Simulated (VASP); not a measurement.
# Os (Im-3m) in VASP: single point with LDA

Aim: the single point of Os with LDA.

Program: VASP 6.6.1. These are calculated values, not measurements. Logs are shortened: lines on timing, memory, paths and dates and some standing lists are left out, and cuts for length are marked.

## 1. The cell of the first run

The structure is cubic, space group Im-3m (No. 229). The conventional cell has a = 3.047 Å, b = 3.047 Å, c = 3.047 Å, α = 90.00°, β = 90.00°, γ = 90.00°. Within 3.5 Å of Os (site symmetry m-3m) lie 14 Os at 2.64 to 3.05 Å.

This isn't the form of Os at room conditions, which is hcp.

## 2. Single point, LDA

File INCAR:

```
SYSTEM = Os
PREC     = Accurate       ! precision mode
ENCUT    = 600            ! plane-wave cutoff, eV
EDIFF    = 1E-6           ! SCF threshold, eV
ISMEAR   = 0              ! smearing method
SIGMA    = 0.1            ! smearing width, eV
LREAL    = .False.        ! projectors in reciprocal space
LASPH    = .True.         ! aspherical terms in the spheres
NELM     = 120            ! most SCF steps
ALGO     = Normal         ! electronic algorithm
ISIF     = 2              ! what is computed and relaxed
LWAVE    = .False.        ! write WAVECAR
LCHARG   = .False.        ! write CHGCAR
NBANDS   = 10             ! bands
GGA_COMPAT= .False.
```

File KPOINTS:

```
Automatic mesh
0
Gamma
  20 20 20
  0 0 0
```

File POSCAR:

```
Os
1.0
   -1.5234320785      1.5234320785      1.5234320785
    1.5234320785     -1.5234320785      1.5234320785
    1.5234320785      1.5234320785     -1.5234320785
Os
1
Direct
    0.0000000000      0.0000000000      0.0000000000
```

Potentials or basis: VASP PAW LDA potentials, release 64 (Os).

Started as:

```sh
> cat potpaw_LDA.64/Os/POTCAR > POTCAR
> mpirun -np 1 vasp_std > vasp.out
```

OUTCAR:

```text
SYSTEM = Os
   PREC = Accurate
   ENCUT = 600
   EDIFF = 1E-6
   ISMEAR = 0
   LREAL = .False.
   LASPH = .True.
   NELM = 120
   ISIF = 2

 ion  position               nearest neighbor table
   1  0.000  0.000  0.000-

  LATTYP: Found a body centered cubic cell.
 ALAT       =     3.0468641570

  Lattice vectors:

 A1 = (  -1.5234320785,   1.5234320785,   1.5234320785)
 A2 = (   1.5234320785,  -1.5234320785,   1.5234320785)
 A3 = (   1.5234320785,   1.5234320785,  -1.5234320785)

Analysis of symmetry for initial positions (statically):
=====================================================================
 Subroutine PRICEL returns:
 Original cell was already a primitive cell.

 Routine SETGRP: Setting up the symmetry group for a
 body centered cubic supercell.

 Subroutine GETGRP returns: Found 48 space group operations
 (whereof 48 operations were pure point group operations)
 out of a pool of 48 trial point group operations.

The static configuration has the point symmetry O_h .

Analysis of symmetry for dynamics (positions and initial velocities):
=====================================================================
 Subroutine PRICEL returns:
 Original cell was already a primitive cell.

 Routine SETGRP: Setting up the symmetry group for a
 body centered cubic supercell.

 Subroutine GETGRP returns: Found 48 space group operations
 (whereof 48 operations were pure point group operations)
 out of a pool of 48 trial point group operations.

The dynamic configuration has the point symmetry O_h .

 Subroutine INISYM returns: Found 48 space group operations
 (whereof 48 operations are pure point group operations),
 and found     1 'primitive' translations

----------------------------------------------------------------------------------------

                                     Primitive cell

  volume of cell :      14.1426

  direct lattice vectors                    reciprocal lattice vectors
    -1.523432078  1.523432078  1.523432078     0.000000000  0.328206296  0.328206296
     1.523432078 -1.523432078  1.523432078     0.328206296  0.000000000  0.328206296
     1.523432078  1.523432078 -1.523432078     0.328206296  0.328206296  0.000000000

  length of vectors
     2.638661762  2.638661762  2.638661762     0.464153795  0.464153795  0.464153795

  position of ions in fractional coordinates (direct lattice)
     0.000000000  0.000000000  0.000000000

[... 79 lines left out ...]
   IBRION =     -1    ionic relax: 0-MD 1-quasi-New 2-CG
   NFREE  =      0    steps in history (QN), initial steepest desc. (CG)
   ISIF   =      2    stress and relaxation
   ISYM   =      2    0-nonsym 1-usesym 2-fastsym
   POTIM  = 0.5000    time-step for ionic-motion
   TEBEG  =    0.0;   TEEND  =   0.0 temperature during run
   PSTRESS=    0.0 pullay stress
   NELECT =       8.0000    total number of electrons
   NUPDOWN=      -1.0000    fix difference up-down
   EMIN   =  10.00;   EMAX   =-10.00  energy-range for DOS
   EFERMI =   0.00;   METHOD = LEGACY
   ISMEAR =     0;   SIGMA  =   0.10  broadening in eV -4-tet -1-fermi 0-gaus
   EFERMI_NEDOS =   21; number of points for ismear=-14 and -15
   IALGO  =     38    algorithm
   IMIX   =      4    mixing-type and parameters
     AMIX     =   0.40;   BMIX     =  1.00
     AMIX_MAG =   1.60;   BMIX_MAG =  1.00
  volume/ion in A,a.u.               =      14.14        95.44
  Fermi-wavevector in a.u.,A,eV,Ry     =   1.353926  2.558550 24.941068  1.833117
  Thomas-Fermi vector in A             =   2.481141
   LORBIT       =      0    0 simple, 1 ext, 2 COOP (PROOUT), +10 PAW based schemes
   GGA     = CA    functional components
   LHFCALC =     F    Hartree Fock is set to
   AEXX    =    0.0000 exact exchange contribution
   IVDW    =     0    specifies the selected vdW correction
   LEPSILON=     F    determine dielectric tensor
   LRPA    =     F    only Hartree local field effects (RPA)
 non-spin polarized calculation
 Gauss-broadening in eV      SIGMA  =   0.10
  energy-cutoff  :      600.00
  volume of cell :       14.14
 maximum number of plane-waves:       490
 NGX is ok and might be reduce to    24

 number of electron       8.0000000 magnetization

 Free energy of the ion-electron system (eV)
  ---------------------------------------------------
  ext. energy  EPLUGINS =         0.00000000
  ---------------------------------------------------
  free energy    TOTEN  =       -11.72596911 eV

  energy without entropy =      -11.71848431  energy(sigma->0) =      -11.72222671

 E-fermi :   9.4714     XC(G=0): -14.1091

 val. band max:        9.4686763835   @ k =   0.1000   0.0500  -0.0000
 cond. band min:       9.4719441621   @ k =   0.2500   0.2500   0.0500
 fundamental gap:      0.0032677786
 Fermi energy:         9.4714153008

 k-point     1 :       0.0000    0.0000    0.0000
  band No.  band energies     occupation
      1      -1.5480      2.00000
      2       6.0453      2.00000
      3       6.0453      2.00000
      4       6.0453      2.00000
      5       9.4040      1.65964
      6       9.4040      1.65964
      7      25.8095      0.00000
      8      25.8095      0.00000
      9      25.8095      0.00000
     10      38.0374      0.00000
[... 287 lines left out ...]
 k-point    24 :       0.2500    0.1000    0.0000
  band No.  band energies     occupation
      1       1.7366      2.00000
      2       4.6187      2.00000
      3       5.6435      2.00000
      4       8.7365      2.00000
      5       9.9033      0.00000
      6      10.4018      0.00000
      7      23.8115      0.00000
      8      25.1724      0.00000
      9      29.8879      0.00000
     10      30.9882      0.00000

 [... further k-points ...]

------------------------ aborting loop because EDIFF is reached ----------------------------------------

  FORCE on cell =-STRESS in cart. coord.  units (eV):
  Direction    XX          YY          ZZ          XY          YZ          ZX
  --------------------------------------------------------------------------------------
  -------------------------------------------------------------------------------------
  Total        0.1148055      0.1148055      0.1148055     -0.0000000      0.0000000      0.0000000
  in kB       13.0060047     13.0060047     13.0060047     -0.0000000      0.0000000      0.0000000
  external PRESSURE =      13.0060047 kB  Pullay stress =       0.0000000 kB

 VOLUME and BASIS-vectors are now :
 -----------------------------------------------------------------------------
  energy-cutoff  :      600.00
  volume of cell :       14.14
      direct lattice vectors                 reciprocal lattice vectors
    -1.523432078  1.523432078  1.523432078     0.000000000  0.328206296  0.328206296
     1.523432078 -1.523432078  1.523432078     0.328206296  0.000000000  0.328206296
     1.523432078  1.523432078 -1.523432078     0.328206296  0.328206296  0.000000000

 POSITION                                       TOTAL-FORCE (eV/Angst)
 -----------------------------------------------------------------------------------
      0.00000      0.00000      0.00000        -0.000000     -0.000000      0.000000
 -----------------------------------------------------------------------------------
    total drift:                                0.000000      0.000000     -0.000000

  FREE ENERGIE OF THE ION-ELECTRON SYSTEM (eV)
  ---------------------------------------------------
  free  energy   TOTEN  =       -11.7259691070 eV

  energy  without entropy=      -11.7184843050  energy(sigma->0) =      -11.72222671
```

stdout:

```text
POSCAR found type information on POSCAR Os
 POSCAR found :  1 types and       1 ions
 scaLAPACK will be used
 LDA part: xc-table for (Slater(with rela. corr.)+CA(PZ))
 , standard interpolation
 POSCAR, INCAR and KPOINTS ok, starting setup
 FFT: planning ... GRIDC
 FFT: planning ... GRID_SOFT
 FFT: planning ... GRID
 WAVECAR not read
 entering main loop
```

It took 20 s on 1 thread of Intel Xeon 8481C, shared host; peak memory 0.17 GiB.

What came out:

```yaml
Free_energy: -11.7260 eV
Pressure: 1.3 GPa
Band_gap_on_the_k_mesh: zero (bands 4 and 5 overlap by 4.78 eV)
```

Caveat: spin-orbit coupling is left out, which moves the levels of the heavy elements.
